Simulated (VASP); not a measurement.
Here is a VASP 6.6.1 calculation.

Contents of INCAR:

```
SYSTEM = CoCN
  PREC = Accurate
  ENCUT = 520
  EDIFF = 1E-8
  ISMEAR = 0
  SIGMA = 0.1
  LREAL = .False.
  LASPH = .True.
  NELM = 120
  ALGO = Normal
  ISIF = 2
  LWAVE = .False.
  LCHARG = .False.
  GGA = PE
  LEFG = .True.
  ISYM = 0
  NBANDS = 16
  GGA_COMPAT = .False.
```

The input KPOINTS:

```
Automatic mesh
0
Gamma
  3 1 2
  0 0 0
```

POSCAR

```
CoCN
1.0
    1.4019882300      0.8094382820      3.6070378002
   -1.4019882300      0.8094382820      3.6070378002
    0.0000000000     -1.6188765640      3.6070378002
Co C N
1 1 1
Direct
    0.9974950000      0.9974950000      0.9974950000
    0.5551223300      0.5551223300      0.5551223300
    0.4381660000      0.4381660000      0.4381660000
```

Potentials or basis: VASP PAW PBE potentials, release 64 (Co, C, N).

Command:

```bash
$ cat potpaw_PBE.64/Co/POTCAR potpaw_PBE.64/C/POTCAR potpaw_PBE.64/N/POTCAR > POTCAR
$ mpirun -np 1 vasp_std > vasp.out
```

What does it give for the largest force?

1.263 eV/Å.

What does it give for the band gap on the k mesh?

Zero (band 9 reaches 8.35 eV, above the bottom of band 10 at 6.93 eV).

Estimate the pressure.

4.8 GPa.

Forces on the atoms (eV/Å):
```
Co   0.155  0.074  0.396
C   -0.171  0.333  0.800
N    0.016 -0.407 -1.196
```

Caveat: the k points lie up to 2.65 Å⁻¹ apart; without QUAD_EFG the Cq values of the log hold for a quadrupole moment of 1 mb, not for the nuclei; the run has no spin polarisation; forces of over 1 eV/Å act on the atoms, so gaps and moduli don't describe the material at rest. Spin polarisation is off, so any magnetic state and its effect on volume and gap are missing.

Run time: the VASP run behind this (3 atoms in its input) needed 10 s on one MPI rank of Intel Xeon 6975P-C. The host was shared with other jobs, which can slow a run.
